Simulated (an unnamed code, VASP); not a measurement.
# Zn in VASP and in the unnamed code

```xyz
4
Lattice="2.7811 0.0000 0.0000 -1.3906 2.4085 0.0000 0.0000 0.0000 9.0831" Properties=species:S:1:pos:R:3 pbc="T T T"
Zn    0.0000    0.0000    0.0000
Zn    0.0000    0.0000    4.5416
Zn    0.0000    1.6057    2.2708
Zn    1.3906    0.8028    6.8123
```

Alike in both runs: task relaxation of cell and atoms; functional BLYP; k mesh 13 × 13 × 4; occupations fermi-dirac, width 0.1 eV; no spin polarisation.

|  | VASP | unnamed code |
| --- | --- | --- |
| version | VASP 6.6.1 | unnamed code |
| potentials or method | VASP PAW PBE potentials, release 64 (Zn), cutoff 600 eV | plane waves (420 eV) with PAW, scalar-relativistic |
| valence electrons in the cell | 48 | 48 |

```tsv
	VASP	unnamed code	unnamed code less VASP
relaxed volume (Å³/atom)	18.63	19.01	+0.385
relaxed length of the cell vector where the two differ most in proportion (Å)	12.565	12.873	+0.3075
```

VASP's potentials were made for PBE, not for BLYP.

Noted on VASP's run: the volume moved by over 15 %.

Cost of the runs:

|  | VASP | unnamed code |
| --- | --- | --- |
| wall time | not given | 87 s |
| run on | 1 core | 2 threads |
| processor | Intel Xeon Platinum 8488C (Sapphire Rapids) | Intel Xeon Platinum 8259CL (Skylake/Cascade Lake) |
| launch command | `mpirun -np 1 vasp_std > vasp.out` | not recorded |

Each run was timed once on a shared host, so it is rough. The unnamed code's time covers its whole relaxation, of 22 steps. The unnamed code was a development build.
